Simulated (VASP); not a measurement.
# LaNbO (P4/nmm) in VASP: a series of runs

The runs below take LaNbO through single point, with PBE.

Everything below comes from runs of VASP 6.6.1. Logs are shortened: lines on timing, memory, paths and dates and some standing lists are left out, and cuts for length are marked.

## 1. The cell of the first run

It takes space group P4/nmm (No. 129, tetragonal). The conventional cell has a = 3.470 Å, b = 3.470 Å, c = 8.001 Å, α = 90.00°, β = 90.00°, γ = 90.00°. La (site symmetry 4mm) has 5 O at 2.45 to 2.54 Å and 5 Nb at 3.29 Å within 3.3 Å. Nb (site symmetry 4mm) has 1 O at 2.17 Å and 4 Nb at 2.69 Å within 2.9 Å. O (site symmetry 4mm) has 1 Nb at 2.17 Å and 5 La at 2.45 to 2.54 Å within 2.9 Å.

## 2. Single point, PBE (16.06 Å³/atom)

Contents of INCAR:

```
SYSTEM = LaNbO
  ALGO = Normal
  EDIFF = 1E-7
  ENCUT = 520
  GGA = PE
  ISIF = 2
  ISMEAR = 0
  LASPH = .TRUE.
  LCHARG = .FALSE.
  LREAL = .FALSE.
  LWAVE = .FALSE.
  NBANDS = 39
  NELM = 60
  PREC = Accurate
  SIGMA = 0.1
```

Contents of KPOINTS:

```
k-points
0
G
  8 8 4
  0 0 0
```

Contents of POSCAR:

```
LaNbO
1.0
    3.4699879139      0.0000000000      0.0000000000
    0.0000000000      3.4699879139      0.0000000000
    0.0000000000      0.0000000000      8.0012308411
La Nb O
2 2 2
Direct
    0.5000000000      0.0000000000      0.8424808731
    0.0000000000      0.5000000000      0.1575191269
    0.0000000000      0.5000000000      0.5683128517
    0.5000000000      0.0000000000      0.4316871483
    0.0000000000      0.5000000000      0.8394754907
    0.5000000000      0.0000000000      0.1605245093
```

Potentials or basis: VASP PAW PBE potentials, release 64 (La, Nb_sv, O).

Launch:

```bash
$ cat potpaw_PBE.64/La/POTCAR potpaw_PBE.64/Nb_sv/POTCAR potpaw_PBE.64/O/POTCAR > POTCAR
$ mpirun -np 1 vasp_std > vasp.out
```

OUTCAR:

```text
SYSTEM = LaNbO
   EDIFF = 1E-7
   ENCUT = 520
   GGA = PE
   ISIF = 2
   ISMEAR = 0
   LASPH = .TRUE.
   LREAL = .FALSE.
   NELM = 60
   PREC = Accurate

 ion  position               nearest neighbor table
   1  0.500  0.000  0.842-   5 2.45   5 2.45   5 2.45   5 2.45   6 2.54   4 3.29   3 3.29   3 3.29
                             3 3.29   3 3.29   2 3.52   2 3.52   2 3.52   2 3.52
   2  0.000  0.500  0.158-   6 2.45   6 2.45   6 2.45   6 2.45   5 2.54   3 3.29   4 3.29   4 3.29
                             4 3.29   4 3.29   1 3.52   1 3.52   1 3.52   1 3.52
   3  0.000  0.500  0.568-   5 2.17   4 2.69   4 2.69   4 2.69   4 2.69   2 3.29   1 3.29   1 3.29
                             1 3.29   1 3.29
   4  0.500  0.000  0.432-   6 2.17   3 2.69   3 2.69   3 2.69   3 2.69   1 3.29   2 3.29   2 3.29
                             2 3.29   2 3.29
   5  0.000  0.500  0.839-   3 2.17   1 2.45   1 2.45   1 2.45   1 2.45   2 2.54
   6  0.500  0.000  0.161-   4 2.17   2 2.45   2 2.45   2 2.45   2 2.45   1 2.54

  LATTYP: Found a simple tetragonal cell.
 ALAT       =     3.4699879139
 C/A-ratio  =     2.3058382449

  Lattice vectors:

 A1 = (   3.4699879139,   0.0000000000,   0.0000000000)
 A2 = (   0.0000000000,   3.4699879139,   0.0000000000)
 A3 = (   0.0000000000,   0.0000000000,   8.0012308411)

Analysis of symmetry for initial positions (statically):
=====================================================================
 Subroutine PRICEL returns:
 Original cell was already a primitive cell.

 Routine SETGRP: Setting up the symmetry group for a
 simple tetragonal supercell.

 Subroutine GETGRP returns: Found 16 space group operations
 (whereof  8 operations were pure point group operations)
 out of a pool of 16 trial point group operations.

The static configuration has the point symmetry D_2d.
 The point group associated with its full space group is D_4h.

Analysis of symmetry for dynamics (positions and initial velocities):
=====================================================================
 Subroutine PRICEL returns:
 Original cell was already a primitive cell.

 Routine SETGRP: Setting up the symmetry group for a
 simple tetragonal supercell.

 Subroutine GETGRP returns: Found 16 space group operations
 (whereof  8 operations were pure point group operations)
 out of a pool of 16 trial point group operations.

The dynamic configuration has the point symmetry D_2d.
 The point group associated with its full space group is D_4h.

 Subroutine INISYM returns: Found 16 space group operations
[... 103 lines left out ...]
   ENCUT  =  520.0 eV  38.22 Ry    6.18 a.u.   6.45  6.45 14.88*2*pi/ulx,y,z
   NELM   =     60;   NELMIN=  2; NELMDL= -5     # of ELM steps
   EDIFF  = 0.1E-06   stopping-criterion for ELM
   LREAL  =      F    real-space projection
   EDIFFG = 0.1E-05   stopping-criterion for IOM
   NSW    =      0    number of steps for IOM
   IBRION =     -1    ionic relax: 0-MD 1-quasi-New 2-CG
   NFREE  =      0    steps in history (QN), initial steepest desc. (CG)
   ISIF   =      2    stress and relaxation
   ISYM   =      2    0-nonsym 1-usesym 2-fastsym
   POTIM  = 0.5000    time-step for ionic-motion
   TEBEG  =    0.0;   TEEND  =   0.0 temperature during run
   PSTRESS=    0.0 pullay stress
   NELECT =      60.0000    total number of electrons
   NUPDOWN=      -1.0000    fix difference up-down
   EMIN   =  10.00;   EMAX   =-10.00  energy-range for DOS
   EFERMI =   0.00;   METHOD = LEGACY
   ISMEAR =     0;   SIGMA  =   0.10  broadening in eV -4-tet -1-fermi 0-gaus
   EFERMI_NEDOS =   21; number of points for ismear=-14 and -15
   IALGO  =     38    algorithm
   IMIX   =      4    mixing-type and parameters
     AMIX     =   0.40;   BMIX     =  1.00
     AMIX_MAG =   1.60;   BMIX_MAG =  1.00
  volume/ion in A,a.u.               =      16.06       108.36
  Fermi-wavevector in a.u.,A,eV,Ry     =   1.398045  2.641921 26.592975  1.954529
  Thomas-Fermi vector in A             =   2.521241
   LORBIT       =      0    0 simple, 1 ext, 2 COOP (PROOUT), +10 PAW based schemes
   GGA     = PE    functional components
   LHFCALC =     F    Hartree Fock is set to
   AEXX    =    0.0000 exact exchange contribution
   IVDW    =     0    specifies the selected vdW correction
   LEPSILON=     F    determine dielectric tensor
   LRPA    =     F    only Hartree local field effects (RPA)
 non-spin polarized calculation
 Gauss-broadening in eV      SIGMA  =   0.10
  energy-cutoff  :      520.00
  volume of cell :       96.34
 maximum number of plane-waves:      2614
 NGX is ok and might be reduce to    28
   NGX = 13   NGY = 13   NGZ = 29

 number of electron      59.9999994 magnetization

 Free energy of the ion-electron system (eV)
  ---------------------------------------------------
  ext. energy  EPLUGINS =         0.00000000
  ---------------------------------------------------
  free energy    TOTEN  =       -49.81079177 eV

  energy without entropy =      -49.79298145  energy(sigma->0) =      -49.80188661

 E-fermi :  11.7460     XC(G=0): -11.9756

 val. band max:       11.7280366421   @ k =   0.3750   0.3750   0.2500
 cond. band min:      11.7479316074   @ k =   0.2500   0.2500   0.2500
 fundamental gap:      0.0198949654
 Fermi energy:        11.7459775102

 k-point     1 :       0.0000    0.0000    0.0000
  band No.  band energies     occupation
      1     -42.8720      2.00000
      2     -42.4638      2.00000
      3     -20.7459      2.00000
      4     -20.4258      2.00000
      5     -19.1725      2.00000
      6     -19.1725      2.00000
[... 997 lines left out ...]
     38      14.5636      0.00000
     39      14.7217      0.00000

 [... further k-points ...]
[... 5 lines left out ...]
  --------------------------------------------------------------------------------------
  -------------------------------------------------------------------------------------
  Total       12.4270721     12.4270721     12.4452469      0.0000000     -0.0000000      0.0000000
  in kB      206.6648784    206.6648784    206.9671287      0.0000000     -0.0000000      0.0000000
  external PRESSURE =     206.7656285 kB  Pullay stress =       0.0000000 kB

 VOLUME and BASIS-vectors are now :
 -----------------------------------------------------------------------------
  energy-cutoff  :      520.00
  volume of cell :       96.34
      direct lattice vectors                 reciprocal lattice vectors
     3.469987914  0.000000000  0.000000000     0.288185442  0.000000000  0.000000000
     0.000000000  3.469987914  0.000000000     0.000000000  0.288185442  0.000000000
     0.000000000  0.000000000  8.001230841     0.000000000  0.000000000  0.124980771

 POSITION                                       TOTAL-FORCE (eV/Angst)
 -----------------------------------------------------------------------------------
      1.73499      0.00000      6.74088        -0.000000      0.000000     -0.006146
      0.00000      1.73499      1.26035        -0.000000     -0.000000      0.006146
      0.00000      1.73499      4.54720        -0.000000      0.000000     -0.009264
      1.73499      0.00000      3.45403        -0.000000     -0.000000      0.009264
      0.00000      1.73499      6.71684        -0.000000     -0.000000      0.013168
      1.73499      0.00000      1.28439         0.000000     -0.000000     -0.013168
 -----------------------------------------------------------------------------------
    total drift:                                0.000000      0.000000     -0.000000

  FREE ENERGIE OF THE ION-ELECTRON SYSTEM (eV)
  ---------------------------------------------------
  free  energy   TOTEN  =       -49.8107917688 eV

  energy  without entropy=      -49.7929814454  energy(sigma->0) =      -49.80188661
```

OSZICAR:

```text
N       E                     dE             d eps       ncg     rms          rms(c)
DAV:   1     0.876547418642E+03    0.87655E+03   -0.24972E+04  3741   0.242E+03
DAV:   2     0.147786585550E+03   -0.72876E+03   -0.67867E+03  4422   0.539E+02
DAV:   3    -0.240552155255E+02   -0.17184E+03   -0.16638E+03  5941   0.281E+02
DAV:   4    -0.508324543979E+02   -0.26777E+02   -0.25821E+02  6236   0.951E+01
DAV:   5    -0.541666858632E+02   -0.33342E+01   -0.32230E+01  7004   0.289E+01    0.165E+01
DAV:   6    -0.508809667761E+02    0.32857E+01   -0.69484E+01  5980   0.362E+01    0.832E+00
DAV:   7    -0.497208095593E+02    0.11602E+01   -0.12621E+01  6565   0.256E+01    0.507E+00
DAV:   8    -0.498131062898E+02   -0.92297E-01   -0.22313E+00  6548   0.911E+00    0.244E+00
DAV:   9    -0.498056979043E+02    0.74084E-02   -0.37069E-01  6093   0.432E+00    0.113E+00
DAV:  10    -0.498113415859E+02   -0.56437E-02   -0.61627E-02  6844   0.186E+00    0.440E-01
DAV:  11    -0.498108793537E+02    0.46223E-03   -0.21552E-02  6189   0.864E-01    0.112E-01
DAV:  12    -0.498108908042E+02   -0.11451E-04   -0.44934E-03  6228   0.502E-01    0.737E-02
DAV:  13    -0.498107930805E+02    0.97724E-04   -0.79924E-04  6276   0.210E-01    0.221E-02
DAV:  14    -0.498107922966E+02    0.78391E-06   -0.11597E-04  6604   0.908E-02    0.151E-02
DAV:  15    -0.498107919475E+02    0.34911E-06   -0.41192E-05  6052   0.378E-02    0.495E-03
DAV:  16    -0.498107916448E+02    0.30270E-06   -0.77299E-06  6508   0.220E-02    0.232E-03
DAV:  17    -0.498107918239E+02   -0.17908E-06   -0.10617E-06  5756   0.753E-03    0.139E-03
DAV:  18    -0.498107917688E+02    0.55056E-07   -0.12813E-07  3236   0.394E-03
   1 F= -.49810792E+02 E0= -.49801887E+02  d E =-.178103E-01
```

Run time: 2.2 min. Hardware: 1 thread of Intel Xeon 6975P-C (Granite Rapids), shared host; peak memory 0.31 GiB.

Results:

| Quantity | Value |
| --- | --- |
| Free energy | -49.8108 eV |
| Pressure | 20.7 GPa |
| Largest force | 0.013 eV/Å |
| Band gap on the k mesh | zero (bands 30 and 31 overlap by 0.79 eV) |

Forces in eV/Å, atoms in the order of the input:
```
La   0.000  0.000 -0.006
La   0.000  0.000  0.006
Nb   0.000  0.000 -0.009
Nb   0.000  0.000  0.009
O    0.000  0.000  0.013
O    0.000  0.000 -0.013
```

Levels at points of the mesh, in eV from the Fermi level:
| k point | band 28 | band 29 | band 30 | band 31 | band 32 | band 33 |
| --- | --- | --- | --- | --- | --- | --- |
| (0.00, 0.00, 0.00) | -1.41 | -0.77 | -0.55 | 0.79 | 0.79 | 0.98 |
| (0.50, 0.00, 0.00) | -1.12 | -0.50 | -0.50 | 1.29 | 1.29 | 2.30 |
| (0.50, 0.50, 0.00) | -1.63 | -1.15 | -1.15 | 0.36 | 0.36 | 2.06 |
| (0.00, 0.00, 0.50) | -1.34 | -0.77 | 0.32 | 0.32 | 0.34 | 1.25 |
| (0.50, 0.00, 0.50) | -1.21 | 0.10 | 0.10 | 1.64 | 1.64 | 2.47 |
| (0.50, 0.50, 0.50) | -1.28 | 0.07 | 0.07 | 0.97 | 0.97 | 1.45 |

Caveat: the cell stands under pressure; spin-orbit coupling is left out, which moves the levels of the heavy elements.

[end of part 1 of 2]
